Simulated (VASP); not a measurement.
# LaOs3 (Pmm2) in VASP: single point with PBE

Aim: the single point of LaOs3 with PBE.

Everything below comes from runs of VASP 6.6.1. Logs are shortened: lines on timing, memory, paths and dates and some standing lists are left out, and cuts for length are marked.

**1. The cell of the first run**

Symmetry: Pmm2, No. 25, orthorhombic system. Conventional cell: a = 4.147 Å, b = 4.147 Å, c = 4.147 Å, α = 90.00°, β = 90.00°, γ = 90.00°. La (site symmetry mm2) has 12 Os at 2.90 to 2.97 Å within 3.8 Å. Os (site symmetry mm2) has 4 La at 2.93 Å and 8 Os at 2.93 Å within 3.9 Å. Os (site symmetry mm2) has 8 Os at 2.90 to 2.97 Å and 4 La at 2.93 Å within 3.8 Å. Within 3.8 Å of Os (site symmetry mm2) lie 4 La at 2.90 to 2.97 Å and 8 Os at 2.90 to 2.97 Å.

**2. Single point, PBE (atom 4 (Os) moved 0.05 Å along z)**

INCAR

```
SYSTEM = LaOs3
ALGO = Fast
EDIFF = 1E-6
ENCUT = 520
GGA = PE
ISIF = 2
ISMEAR = 0
LASPH = .True.
LCHARG = .False.
LREAL = .False.
LWAVE = .False.
NBANDS = 26
NELM = 100
PREC = Accurate
SIGMA = 0.05
```

KPOINTS

```
k-points
0
Gamma
  8 8 8
  0 0 0
```

POSCAR

```
LaOs3
1.0
    4.1470735563      0.0000000000      0.0000000000
    0.0000000000      4.1470735563      0.0000000000
    0.0000000000      0.0000000000      4.1470735563
La Os
1 3
Direct
    0.0000000000      0.0000000000      0.0000000000
    0.0000000000      0.5000000000      0.5000000000
    0.5000000000      0.5000000000      0.0000000000
    0.5000000000      0.0000000000      0.5120566948
```

Potentials or basis: VASP PAW PBE potentials, release 64 (La, Os).

On the command line:

```
$ cat potpaw_PBE.64/La/POTCAR potpaw_PBE.64/Os/POTCAR > POTCAR
$ mpirun -np 1 vasp_std > vasp.out
```

OUTCAR:

```text
SYSTEM = LaOs3
   EDIFF = 1E-6
   ENCUT = 520
   GGA = PE
   ISIF = 2
   ISMEAR = 0
   LASPH = .True.
   LREAL = .False.
   NELM = 100
   PREC = Accurate

 ion  position               nearest neighbor table
   1  0.000  0.000  0.000-   4 2.90   4 2.90   2 2.93   2 2.93   2 2.93   3 2.93   2 2.93   3 2.93
                             3 2.93   3 2.93   4 2.97   4 2.97
   2  0.000  0.500  0.500-   1 2.93   3 2.93   1 2.93   3 2.93   1 2.93   1 2.93   3 2.93   3 2.93
                             4 2.93   4 2.93   4 2.93   4 2.93
   3  0.500  0.500  0.000-   4 2.90   4 2.90   1 2.93   2 2.93   1 2.93   2 2.93   1 2.93   2 2.93
                             2 2.93   1 2.93   4 2.97   4 2.97
   4  0.500  0.000  0.512-   1 2.90   3 2.90   3 2.90   1 2.90   2 2.93   2 2.93   2 2.93   2 2.93
                             1 2.97   3 2.97   1 2.97   3 2.97

  LATTYP: Found a simple cubic cell.
 ALAT       =     4.1470735563

  Lattice vectors:

 A1 = (   4.1470735563,   0.0000000000,   0.0000000000)
 A2 = (   0.0000000000,   4.1470735563,   0.0000000000)
 A3 = (   0.0000000000,   0.0000000000,   4.1470735563)

Analysis of symmetry for initial positions (statically):
=====================================================================
 Subroutine PRICEL returns:
 Original cell was already a primitive cell.

 Routine SETGRP: Setting up the symmetry group for a
 simple cubic supercell.

 Subroutine GETGRP returns: Found  4 space group operations
 (whereof  4 operations were pure point group operations)
 out of a pool of 48 trial point group operations.

The static configuration has the point symmetry C_2v.

Analysis of symmetry for dynamics (positions and initial velocities):
=====================================================================
 Subroutine PRICEL returns:
 Original cell was already a primitive cell.

 Routine SETGRP: Setting up the symmetry group for a
 simple cubic supercell.

 Subroutine GETGRP returns: Found  4 space group operations
 (whereof  4 operations were pure point group operations)
 out of a pool of 48 trial point group operations.

The dynamic configuration has the point symmetry C_2v.

 Subroutine INISYM returns: Found  4 space group operations
 (whereof  4 operations are pure point group operations),
 and found     1 'primitive' translations

----------------------------------------------------------------------------------------
[... 96 lines left out ...]
   NELM   =    100;   NELMIN=  2; NELMDL= -5     # of ELM steps
   EDIFF  = 0.1E-05   stopping-criterion for ELM
   LREAL  =      F    real-space projection
   EDIFFG = 0.1E-04   stopping-criterion for IOM
   NSW    =      0    number of steps for IOM
   IBRION =     -1    ionic relax: 0-MD 1-quasi-New 2-CG
   NFREE  =      0    steps in history (QN), initial steepest desc. (CG)
   ISIF   =      2    stress and relaxation
   ISYM   =      2    0-nonsym 1-usesym 2-fastsym
   POTIM  = 0.5000    time-step for ionic-motion
   TEBEG  =    0.0;   TEEND  =   0.0 temperature during run
   PSTRESS=    0.0 pullay stress
   NELECT =      35.0000    total number of electrons
   NUPDOWN=      -1.0000    fix difference up-down
   EMIN   =  10.00;   EMAX   =-10.00  energy-range for DOS
   EFERMI =   0.00;   METHOD = LEGACY
   ISMEAR =     0;   SIGMA  =   0.05  broadening in eV -4-tet -1-fermi 0-gaus
   EFERMI_NEDOS =   21; number of points for ismear=-14 and -15
   IALGO  =     68    algorithm
   IMIX   =      4    mixing-type and parameters
     AMIX     =   0.40;   BMIX     =  1.00
     AMIX_MAG =   1.60;   BMIX_MAG =  1.00
  volume/ion in A,a.u.               =      17.83       120.33
  Fermi-wavevector in a.u.,A,eV,Ry     =   1.291286  2.440177 22.686620  1.667420
  Thomas-Fermi vector in A             =   2.423065
   LORBIT       =      0    0 simple, 1 ext, 2 COOP (PROOUT), +10 PAW based schemes
   GGA     = PE    functional components
   LHFCALC =     F    Hartree Fock is set to
   AEXX    =    0.0000 exact exchange contribution
   IVDW    =     0    specifies the selected vdW correction
   LEPSILON=     F    determine dielectric tensor
   LRPA    =     F    only Hartree local field effects (RPA)
 non-spin polarized calculation
 RMM-DIIS sequential band-by-band and
 Gauss-broadening in eV      SIGMA  =   0.05
  energy-cutoff  :      520.00
  volume of cell :       71.32
 maximum number of plane-waves:      1936
   NGX = 15   NGY = 15   NGZ = 15

 number of electron      35.0000005 magnetization

 Free energy of the ion-electron system (eV)
  ---------------------------------------------------
  ext. energy  EPLUGINS =         0.00000000
  ---------------------------------------------------
  free energy    TOTEN  =       -35.49727660 eV

  energy without entropy =      -35.49195595  energy(sigma->0) =      -35.49461627

 E-fermi :   8.5111     XC(G=0): -12.7086

 val. band max:        8.4919733814   @ k =   0.5000   0.0000   0.1250
 cond. band min:       8.5122928309   @ k =   0.0000   0.0000   0.5000
 fundamental gap:      0.0203194495
 Fermi energy:         8.5110993562

 k-point     1 :       0.0000    0.0000    0.0000
  band No.  band energies     occupation
      1     -21.6796      2.00000
      2      -5.7123      2.00000
      3      -5.7100      2.00000
      4      -5.7084      2.00000
      5       1.2350      2.00000
      6       3.4529      2.00000
[... 685 lines left out ...]
     25      13.7650      0.00000
     26      13.8623      0.00000

 [... further k-points ...]

------------------------ aborting loop because EDIFF is reached ----------------------------------------

  FORCE on cell =-STRESS in cart. coord.  units (eV):
  Direction    XX          YY          ZZ          XY          YZ          ZX
  --------------------------------------------------------------------------------------
  -------------------------------------------------------------------------------------
  Total        0.0763996      0.0408424      0.0724495      0.0000000      0.0000000      0.0000000
  in kB        1.7162335      0.9174792      1.6274995      0.0000000      0.0000000      0.0000000
  external PRESSURE =       1.4204041 kB  Pullay stress =       0.0000000 kB

 VOLUME and BASIS-vectors are now :
 -----------------------------------------------------------------------------
  energy-cutoff  :      520.00
  volume of cell :       71.32
      direct lattice vectors                 reciprocal lattice vectors
     4.147073556  0.000000000  0.000000000     0.241133895  0.000000000  0.000000000
     0.000000000  4.147073556  0.000000000     0.000000000  0.241133895  0.000000000
     0.000000000  0.000000000  4.147073556     0.000000000  0.000000000  0.241133895

 POSITION                                       TOTAL-FORCE (eV/Angst)
 -----------------------------------------------------------------------------------
      0.00000      0.00000      0.00000         0.000000      0.000000      0.314929
      0.00000      2.07354      2.07354         0.000000      0.000000     -0.106509
      2.07354      2.07354      0.00000         0.000000      0.000000      0.011725
      2.07354      0.00000      2.12354         0.000000      0.000000     -0.220146
 -----------------------------------------------------------------------------------
    total drift:                               -0.000000     -0.000000     -0.000141

  FREE ENERGIE OF THE ION-ELECTRON SYSTEM (eV)
  ---------------------------------------------------
  free  energy   TOTEN  =       -35.4972765991 eV

  energy  without entropy=      -35.4919559508  energy(sigma->0) =      -35.49461627
```

OSZICAR:

```text
N       E                     dE             d eps       ncg     rms          rms(c)
DAV:   1     0.252084856432E+03    0.25208E+03   -0.13978E+04  7166   0.191E+03
DAV:   2     0.122054570327E+02   -0.23988E+03   -0.21519E+03  7150   0.355E+02
DAV:   3    -0.335856159540E+02   -0.45791E+02   -0.40439E+02  8540   0.140E+02
[... 49 lines left out ...]
RMM:  53    -0.354972607317E+02   -0.76160E-05   -0.45151E-05  6283   0.168E-02    0.337E-02
RMM:  54    -0.354972675942E+02   -0.68625E-05   -0.22144E-05  6686   0.239E-02    0.309E-02
RMM:  55    -0.354972729758E+02   -0.53816E-05   -0.37992E-05  6445   0.203E-02    0.295E-02
RMM:  56    -0.354972741157E+02   -0.11400E-05   -0.13226E-05  5961   0.188E-02    0.298E-02
RMM:  57    -0.354972768243E+02   -0.27086E-05   -0.28612E-05  5843   0.164E-02    0.299E-02
RMM:  58    -0.354972765991E+02    0.22528E-06   -0.95193E-06  5801   0.145E-02
   1 F= -.35497277E+02 E0= -.35494616E+02  d E =-.532065E-02
```

stdout:

```text
POSCAR found type information on POSCAR LaOs
 POSCAR found :  2 types and       4 ions
 scaLAPACK will be used
 LDA part: xc-table for (Slater+PW92), standard interpolation
 POSCAR, INCAR and KPOINTS ok, starting setup
 FFT: planning ... GRIDC
 FFT: planning ... GRID_SOFT
 FFT: planning ... GRID
 WAVECAR not read
 entering main loop
WARNING in EDDRMM: call to ZHEGV failed, returncode =   8  4     17
WARNING in EDDRMM: call to ZHEGV failed, returncode =   8  4     16
WARNING in EDDRMM: call to ZHEGV failed, returncode =   6  3      5
WARNING in EDDRMM: call to ZHEGV failed, returncode =   6  3     13
WARNING in EDDRMM: call to ZHEGV failed, returncode =   8  4     10
WARNING in EDDRMM: call to ZHEGV failed, returncode =   8  4      6
WARNING in EDDRMM: call to ZHEGV failed, returncode =   8  4      1
WARNING in EDDRMM: call to ZHEGV failed, returncode =   8  4      1
WARNING in EDDRMM: call to ZHEGV failed, returncode =   8  4      1
WARNING in EDDRMM: call to ZHEGV failed, returncode =   8  4      1
[... 4 lines left out ...]
WARNING in EDDRMM: call to ZHEGV failed, returncode =   8  4      1
WARNING in EDDRMM: call to ZHEGV failed, returncode =   8  4      1
WARNING in EDDRMM: call to ZHEGV failed, returncode =   8  4      1
WARNING in EDDRMM: call to ZHEGV failed, returncode =   8  4      1
WARNING in EDDRMM: call to ZHEGV failed, returncode =   8  4      1
WARNING in EDDRMM: call to ZHEGV failed, returncode =   8  4      1
WARNING in EDDRMM: call to ZHEGV failed, returncode =   8  4      1
WARNING in EDDRMM: call to ZHEGV failed, returncode =   8  4      1
WARNING in EDDRMM: call to ZHEGV failed, returncode =   8  4      1
WARNING in EDDRMM: call to ZHEGV failed, returncode =   8  4      1
```

It took 23 min on 1 thread of Oxide Virtual Turin-like, shared host; peak memory 0.35 GiB.

Results:

```
Free energy            : -35.4973 eV
Pressure               : 0.1 GPa
Largest force          : 0.315 eV/Å
Band gap on the k mesh : zero (an odd number of electrons rules out a gap without spin polarisation)
```

Forces on the atoms (eV/Å):
```
La   0.000  0.000  0.315
Os   0.000  0.000 -0.107
Os   0.000  0.000  0.012
Os   0.000  0.000 -0.220
```

Levels at points of the mesh, in eV from the Fermi level:
```
           k point  band 14  band 15  band 16  band 17  band 18  band 19  band 20  band 21  band 22  band 23
(0.00, 0.00, 0.00)    -1.08     0.83     0.84     2.10     2.57     2.57     3.44     3.44     3.45     4.55
(0.50, 0.00, 0.00)    -1.74    -0.80    -0.63    -0.43     0.00     0.01     1.10     3.22     5.09     5.21
(0.00, 0.50, 0.00)    -1.74    -0.78    -0.62    -0.43     0.01     0.01     1.10     3.22     5.09     5.17
(0.00, 0.00, 0.50)    -1.73    -0.86    -0.59    -0.41     0.00     0.00     1.09     3.22     3.23     5.11
(0.50, 0.50, 0.00)    -1.46    -0.70    -0.68    -0.44    -0.44    -0.32    -0.05     0.29     5.15     5.15
(0.00, 0.50, 0.50)    -1.42    -0.68    -0.67    -0.45    -0.44    -0.27    -0.11     0.29     5.15     5.16
(0.50, 0.00, 0.50)    -1.38    -0.69    -0.68    -0.44    -0.42    -0.29    -0.11     0.29     5.15     5.15
(0.50, 0.50, 0.50)    -1.25    -0.51    -0.50    -0.22     2.10     3.40     3.44     3.45     4.96     4.96
```

Caveat: the cell differs from its parent crystal (atom 4 (Os) moved 0.05 Å along z); spin-orbit coupling is left out, which moves the levels of the heavy elements.

The gap in the log of VASP goes by the Fermi energy; the results here count the filled bands.